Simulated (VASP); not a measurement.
# Si5PdW (Cmmm) in VASP: further runs, part 2 of 2

VASP 6.6.1. The steps go on from the part before.

## (3) Relaxation of cell and atoms, PBE

File INCAR:

```
SYSTEM = Si5PdW
ALGO     = Fast           ! electronic algorithm
EDIFF    = 1E-6           ! SCF threshold, eV
EDIFFG   = -0.08          ! ionic threshold
ENCUT    = 600            ! plane-wave cutoff, eV
GGA      = PE             ! functional
IBRION   = 2              ! ionic algorithm
ISIF     = 3              ! what is computed and relaxed
ISMEAR   = 0              ! smearing method
LASPH    = .True.         ! aspherical terms in the spheres
LCHARG   = .False.        ! write CHGCAR
LREAL    = .False.        ! projectors in reciprocal space
LWAVE    = .False.        ! write WAVECAR
NELM     = 100            ! most SCF steps
NSW      = 36             ! ionic steps
PREC     = Accurate       ! precision mode
SIGMA    = 0.2            ! smearing width, eV
```

File KPOINTS:

```
k-points
0
Gamma
  2 2 6
  0 0 0
```

File POSCAR:

```
Si5PdW
1.0
    6.1900000000     -6.1900000000      0.0000000000
    6.1900000000      6.1900000000      0.0000000000
    0.0000000000      0.0000000000      2.6900000000
Si Pd W
10 2 2
Direct
    0.5000000000      0.5000000000      0.0000000000
    0.7050000000      0.9350000000      0.0000000000
    0.9350000000      0.7050000000      0.0000000000
    0.0650000000      0.2950000000      0.0000000000
    0.2950000000      0.0650000000      0.0000000000
    0.0000000000      0.0000000000      0.0000000000
    0.4350000000      0.7950000000      0.0000000000
    0.2050000000      0.5650000000      0.0000000000
    0.5650000000      0.2050000000      0.0000000000
    0.7950000000      0.4350000000      0.0000000000
    0.3200000000      0.3200000000      0.5000000000
    0.6800000000      0.6800000000      0.5000000000
    0.8200000000      0.1800000000      0.5000000000
    0.1800000000      0.8200000000      0.5000000000
```

Potentials or basis: VASP PAW PBE potentials, release 64 (Si, Pd, W_sv).

Run with:

```console
$ cat potpaw_PBE.64/Si/POTCAR potpaw_PBE.64/Pd/POTCAR potpaw_PBE.64/W_sv/POTCAR > POTCAR
$ mpirun -np 1 vasp_std > vasp.out
```

OUTCAR:

```text
SYSTEM = Si5PdW
   EDIFF = 1E-6
   EDIFFG = -0.08
   ENCUT = 600
   GGA = PE
   IBRION = 2
   ISIF = 3
   ISMEAR = 0
   LASPH = .True.
   LREAL = .False.
   NELM = 100
   NSW = 36
   PREC = Accurate

 ion  position               nearest neighbor table
   1  0.500  0.500  0.000-  11 2.60  12 2.60  11 2.60  12 2.60   7 2.64   8 2.64   9 2.64  10 2.64

   2  0.705  0.935  0.000-  12 2.62  12 2.62   6 2.64   7 2.66   9 2.66  13 2.72  13 2.72   3 2.85

   3  0.935  0.705  0.000-  12 2.62  12 2.62   6 2.64   8 2.66  10 2.66  14 2.72  14 2.72   2 2.85
[... 15 lines left out ...]
  11  0.320  0.320  0.500-   1 2.60   1 2.60   5 2.62   4 2.62   4 2.62   5 2.62   9 2.72   8 2.72
                             8 2.72   9 2.72
  12  0.680  0.680  0.500-   1 2.60   1 2.60   3 2.62   2 2.62   2 2.62   3 2.62  10 2.72   7 2.72
                             7 2.72  10 2.72
  13  0.820  0.180  0.500-   6 2.60   6 2.60  10 2.62   9 2.62   9 2.62  10 2.62   4 2.72   4 2.72
                             2 2.72   2 2.72
  14  0.180  0.820  0.500-   6 2.60   6 2.60   8 2.62   7 2.62   7 2.62   8 2.62   5 2.72   5 2.72
                             3 2.72   3 2.72

  LATTYP: Found a simple tetragonal cell.
 ALAT       =     8.7539819511
 C/A-ratio  =     0.3072887304

  Lattice vectors:

 A1 = (   6.1900000000,  -6.1900000000,   0.0000000000)
 A2 = (   6.1900000000,   6.1900000000,   0.0000000000)
 A3 = (   0.0000000000,   0.0000000000,   2.6900000000)

Analysis of symmetry for initial positions (statically):
=====================================================================
 Subroutine PRICEL returns:
 Original cell was already a primitive cell.

 Routine SETGRP: Setting up the symmetry group for a
 simple tetragonal supercell.

 Subroutine GETGRP returns: Found  8 space group operations
 (whereof  8 operations were pure point group operations)
 out of a pool of 16 trial point group operations.

The static configuration has the point symmetry D_2h.

Analysis of symmetry for dynamics (positions and initial velocities):
=====================================================================
 Subroutine PRICEL returns:
 Original cell was already a primitive cell.

 Routine SETGRP: Setting up the symmetry group for a
 simple tetragonal supercell.

 Subroutine GETGRP returns: Found  8 space group operations
 (whereof  8 operations were pure point group operations)
 out of a pool of 16 trial point group operations.

The dynamic configuration has the point symmetry D_2h.

 Subroutine INISYM returns: Found  8 space group operations
 (whereof  8 operations are pure point group operations),
 and found     1 'primitive' translations

----------------------------------------------------------------------------------------

                                     Primitive cell

  volume of cell :     206.1406

  direct lattice vectors                    reciprocal lattice vectors
     6.190000000 -6.190000000  0.000000000     0.080775444 -0.080775444  0.000000000
     6.190000000  6.190000000  0.000000000     0.080775444  0.080775444  0.000000000
     0.000000000  0.000000000  2.690000000     0.000000000  0.000000000  0.371747212

  length of vectors
     8.753981951  8.753981951  2.690000000     0.114233729  0.114233729  0.371747212

[... 68 lines left out ...]
  0.500000  0.000000  0.333333      4.000000
  0.500000  0.500000  0.333333      2.000000
  0.000000  0.000000  0.500000      1.000000
  0.500000  0.000000  0.500000      2.000000
  0.500000  0.500000  0.500000      1.000000
   k-points           NKPTS =     12   k-points in BZ     NKDIM =     12   number of bands    NBANDS=     52
   number of dos      NEDOS =    301   number of ions     NIONS =     14
   total plane-waves  NPLWV = 117600
   dimension x,y,z NGX =    70 NGY =   70 NGZ =   24
   dimension x,y,z NGXF=   140 NGYF=  140 NGZF=   48
   ions per type =              10   2   2
   NGX,Y,Z   is equivalent  to a cutoff of  13.29, 13.29, 14.83 a.u.
   NGXF,Y,Z  is equivalent  to a cutoff of  26.59, 26.59, 29.66 a.u.
 SYSTEM =  Si5PdW
   PREC   = accura    normal or accurate (medium, high low for compatibility)
   ISTART =      0    job   : 0-new  1-cont  2-samecut
   ICHARG =      2    charge: 1-file 2-atom 10-const
   ISPIN  =      1    spin polarized calculation?
   LNONCOLLINEAR =      F non collinear calculations
   LSORBIT =      F    spin-orbit coupling
   LASPH  =      T    aspherical Exc in radial PAW
   ENCUT  =  600.0 eV  44.10 Ry    6.64 a.u.  17.48 17.48  5.37*2*pi/ulx,y,z
   NELM   =    100;   NELMIN=  2; NELMDL= -5     # of ELM steps
   EDIFF  = 0.1E-05   stopping-criterion for ELM
   LREAL  =      F    real-space projection
   EDIFFG = -.8E-01   stopping-criterion for IOM
   NSW    =     36    number of steps for IOM
   IBRION =      2    ionic relax: 0-MD 1-quasi-New 2-CG
   NFREE  =      1    steps in history (QN), initial steepest desc. (CG)
   ISIF   =      3    stress and relaxation
   ISYM   =      2    0-nonsym 1-usesym 2-fastsym
   POTIM  = 0.5000    time-step for ionic-motion
   TEBEG  =    0.0;   TEEND  =   0.0 temperature during run
   PSTRESS=    0.0 pullay stress
   NELECT =      88.0000    total number of electrons
   NUPDOWN=      -1.0000    fix difference up-down
   EMIN   =  10.00;   EMAX   =-10.00  energy-range for DOS
   EFERMI =   0.00;   METHOD = LEGACY
   ISMEAR =     0;   SIGMA  =   0.20  broadening in eV -4-tet -1-fermi 0-gaus
   EFERMI_NEDOS =   21; number of points for ismear=-14 and -15
   IALGO  =     68    algorithm
   IMIX   =      4    mixing-type and parameters
     AMIX     =   0.40;   BMIX     =  1.00
     AMIX_MAG =   1.60;   BMIX_MAG =  1.00
  volume/ion in A,a.u.               =      14.72        99.36
  Fermi-wavevector in a.u.,A,eV,Ry     =   1.232673  2.329414 20.673816  1.519483
  Thomas-Fermi vector in A             =   2.367434
   LORBIT       =      0    0 simple, 1 ext, 2 COOP (PROOUT), +10 PAW based schemes
   GGA     = PE    functional components
   LHFCALC =     F    Hartree Fock is set to
   AEXX    =    0.0000 exact exchange contribution
   IVDW    =     0    specifies the selected vdW correction
   LEPSILON=     F    determine dielectric tensor
   LRPA    =     F    only Hartree local field effects (RPA)
 conjugate gradient relaxation of ions
 non-spin polarized calculation
 RMM-DIIS sequential band-by-band and
 Gauss-broadening in eV      SIGMA  =   0.20
  energy-cutoff  :      600.00
  volume of cell :      206.14
 maximum number of plane-waves:      6935
 NGX is ok and might be reduce to    70

--------------------------------------- Ionic step        1  -------------------------------------------

 number of electron      88.0000002 magnetization

 Free energy of the ion-electron system (eV)
  ---------------------------------------------------
  ext. energy  EPLUGINS =         0.00000000
  ---------------------------------------------------
  free energy    TOTEN  =       -87.93737793 eV

  energy without entropy =      -87.83279190  energy(sigma->0) =      -87.88508492

------------------------ aborting loop because EDIFF is reached ----------------------------------------

  FORCE on cell =-STRESS in cart. coord.  units (eV):
  Direction    XX          YY          ZZ          XY          YZ          ZX
  --------------------------------------------------------------------------------------
  -------------------------------------------------------------------------------------
  Total       -6.9807393      7.7471934     12.0522859      0.0000000      0.0000000      0.0000000
  in kB      -54.2560820     60.2131584     93.6734321      0.0000000      0.0000000      0.0000000
  external PRESSURE =      33.2101695 kB  Pullay stress =       0.0000000 kB
[... 83 lines left out ...]
--------------------------------------- Ionic step        3  -------------------------------------------

 number of electron      88.0000005 magnetization

 E-fermi :   9.9526     XC(G=0): -11.5326

 val. band max:        9.9455155141   @ k =   0.5000   0.0000   0.0000
 cond. band min:       9.9669861422   @ k =   0.5000   0.0000   0.1667
 fundamental gap:      0.0214706282
 Fermi energy:         9.9526056057

 k-point     1 :       0.0000    0.0000    0.0000
  band No.  band energies     occupation
      1     -64.3409      2.00000
      2     -64.3408      2.00000
      3     -28.6199      2.00000
      4     -28.6198      2.00000
      5     -28.6160      2.00000
      6     -28.6133      2.00000
[... 888 lines left out ...]
--------------------------------------- Ionic step        8  -------------------------------------------

 number of electron      87.9999989 magnetization

 Free energy of the ion-electron system (eV)
  ---------------------------------------------------
  ext. energy  EPLUGINS =         0.00000000
  ---------------------------------------------------
  free energy    TOTEN  =       -88.71332371 eV

  energy without entropy =      -88.57865847  energy(sigma->0) =      -88.64599109

 E-fermi :  10.3353     XC(G=0): -11.6791

 val. band max:       10.3256806771   @ k =   0.5000   0.0000   0.3333
 cond. band min:      10.3507020336   @ k =   0.5000   0.5000   0.5000
 fundamental gap:      0.0250213566
 Fermi energy:        10.3353214158

 k-point     1 :       0.0000    0.0000    0.0000
  band No.  band energies     occupation
      1     -63.8578      2.00000
      2     -63.8578      2.00000
      3     -28.1531      2.00000
      4     -28.1531      2.00000
      5     -28.1465      2.00000
      6     -28.1445      2.00000
[... 690 lines left out ...]
  FREE ENERGIE OF THE ION-ELECTRON SYSTEM (eV)
  ---------------------------------------------------
  free  energy   TOTEN  =       -88.7133237112 eV

  energy  without entropy=      -88.5786584746  energy(sigma->0) =      -88.64599109

 reached required accuracy - stopping structural energy minimisation
```

Wall time 39 min (1 thread of Oxide Virtual Turin-like, shared host); peak memory 0.41 GiB.

Results:

```
Free energy                           : -88.7133 eV
Relaxed volume                        : 14.98 Å³/atom
Relaxed cell                          : a = 8.612 Å, b = 8.612 Å, c = 2.845 Å, α = 90.00°, β = 90.00°, γ = 96.23°
Space group after relaxing (to 0.1 Å) : Cmmm (No. 65)
Energy gained by relaxing             : 55.4 meV/atom
Ionic steps                           : 8
Pressure after relaxing               : -0.3 GPa
Largest force after relaxing          : 0.064 eV/Å
Band gap on the k mesh                : zero (bands 44 and 45 overlap by 1.08 eV)
```

Forces in eV/Å, atoms in the order of the input:
```
Si   0.000  0.000  0.000
Si   0.039  0.050  0.000
Si   0.039 -0.050  0.000
Si  -0.039  0.050  0.000
Si  -0.039 -0.050  0.000
Si   0.000  0.000  0.000
Si  -0.019 -0.013  0.000
Si   0.019 -0.013  0.000
Si   0.019  0.013  0.000
Si  -0.019  0.013  0.000
Pd  -0.064  0.000  0.000
Pd   0.064  0.000  0.000
W    0.000 -0.021  0.000
W    0.000  0.021  0.000
```

Stress tensor (GPa, compression positive):
```
-0.36  0.00  0.00
 0.00 -0.16  0.00
 0.00  0.00 -0.53
```

The path:
| step | energy change (eV) | largest force (eV/Å) | pressure (GPa) | volume (Å³) |
| --- | --- | --- | --- | --- |
| 1 | 0.0000 | 0.2344 | 3.32 | 206.14 |
| 2 | -0.5164 | 0.1490 | -3.60 | 215.13 |
| 3 | -0.5309 | 0.1224 | -4.54 | 216.66 |
| 4 | -0.7339 | 0.4641 | 1.29 | 207.89 |
| 5 | -0.7492 | 0.3557 | -0.04 | 209.67 |
| 6 | -0.7680 | 0.1692 | 0.11 | 209.24 |
| 7 | -0.7736 | 0.0901 | 0.31 | 208.84 |
| 8 | -0.7759 | 0.0639 | -0.35 | 209.79 |

Final structure:
```xyz
14
Lattice="5.7498 -6.4121 0.0000 5.7498 6.4121 0.0000 0.0000 0.0000 2.8451" Properties=species:S:1:pos:R:3 pbc="T T T"
Si    5.7498    0.0000    0.0000
Si    9.4262    1.4994    0.0000
Si    9.4262   -1.4994    0.0000
Si    2.0733    1.4994    0.0000
Si    2.0733   -1.4994    0.0000
Si    5.7498   -6.4121    0.0000
Si    7.0964    2.2976    0.0000
Si    4.4032    2.2976    0.0000
Si    4.4032   -2.2976    0.0000
Si    7.0964   -2.2976    0.0000
Pd    3.6516    0.0000    1.4226
Pd    7.8480    0.0000    1.4226
W     5.7498   -4.0702    1.4226
W     5.7498    4.0702    1.4226
```

Caveat: the k points lie up to 0.37 Å⁻¹ apart in the final cell, too coarse for converged energies and pressures of a metal; spin-orbit coupling is left out, which moves the levels of the heavy elements; the relaxation stopped at a loose force limit of 0.08 eV/Å, so its end isn't a converged minimum.

The gap in the log of VASP goes by the Fermi energy; the results here count the filled bands.